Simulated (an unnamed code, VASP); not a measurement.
# TiC3: VASP beside the unnamed code

INCAR

```
  PREC = Accurate
  ENCUT = 600
  EDIFF = 1E-6
  ISMEAR = 0
  SIGMA = 0.1
  LREAL = F
  LASPH = T
  NELM = 100
  ALGO = Normal
  ISIF = 3
  LWAVE = F
  LCHARG = F
  GGA = PE
  IBRION = 2
  NSW = 90
  EDIFFG = -0.04
```

The input KPOINTS:

```
regular mesh
0
Gamma
  6 6 2
```

Contents of POSCAR:

```
TiC3
1.0
    2.5589195400      0.0000000000      0.0000000000
   -1.2794597700      2.2160893300      0.0000000000
    0.0000000000      0.0000000000      7.9402714800
Ti C
1 3
Direct
    0.6666666700      0.3333333300      0.0000000000
    0.6666666700      0.3333333300      0.5000000000
    0.3333333300      0.6666666700      0.2419234500
    0.3333333300      0.6666666700      0.7580765500
```

Input for the unnamed code:

```yaml
crystal:
  lattice:
    - [2.55891954, 0.0, 0.0]
    - [-1.27945977, 2.21608933, 0.0]
    - [0.0, 0.0, 7.94027148]
  atoms:
    - { symbol: Ti, position: [0.66666667, 0.33333333, 0.0] }
    - { symbol: C, position: [0.66666667, 0.33333333, 0.5] }
    - { symbol: C, position: [0.33333333, 0.66666667, 0.24192345] }
    - { symbol: C, position: [0.33333333, 0.66666667, 0.75807655] }
basis:
  ecutwfc: 420
kpoints:
  mp_grid: { grid: [6, 6, 2] }
hamiltonian:
  xc: pbe
scf:
  occupations: { method: gaussian, width: 0.1 }
  lower_state_search: "off"
output:
  forces: true
  stress: true
  eigenvalues: true
relax:
  adjacent_minimum: "off"
  f_tol: 0.04
  max_steps: 70
  cell: { stress_tol: 0.4 }
```

Change from the starting cell: species swapped into the GaAg3 type (P-6m2, No. 187).

Alike in both runs: task relaxation of cell and atoms; functional PBE; k mesh 6 × 6 × 2; occupations gaussian, width 0.1 eV; no spin polarisation.

```csv
,VASP,unnamed code
version,VASP 6.6.1,unnamed code
potentials or method,"VASP PAW PBE potentials, release 64 (Ti_sv, C), cutoff 600 eV","scalar-relativistic, plane waves, PAW"
valence electrons in the cell,24,24
```

The unnamed code gave:

```
gap on the k mesh at the Fermi level, each at its own relaxed structure (eV) : none
relaxed volume (Å³/atom)                                                     : 8.45
relaxed cell length with the largest relative difference (Å)                 : 3.018
```

What did VASP give for the same quantities?

gap on the k mesh at the Fermi level, each at its own relaxed structure (eV): none; relaxed volume (Å³/atom): 8.45; relaxed cell length with the largest relative difference (Å): 3.017.

A gap of «none» marks a metal or a gap that the smearing closes.

The k mesh is coarse, so the values compare programs but aren't converged. Noted on VASP's run: the volume moved by over 15 %.

Run times:

|  | VASP | unnamed code |
| --- | --- | --- |
| wall time | not given | 31 s |
| run on | 1 core | 1 thread |
| processor | AMD EPYC 7R43 (Zen 3) | Intel Xeon at 2.7 GHz |
| launch command | `mpirun -np 1 vasp_std > vasp.out` | `dft run input.yaml --threads 1 --pin off --max-ram 2560MiB --backend cpu --events-out ev --progress --plain --runs-dir out` |

Each time is that of a single run on a host shared with other jobs, which can slow it. The unnamed code's time covers its whole relaxation, of 20 steps. The unnamed code was a development build. These times show the scale of the cost.
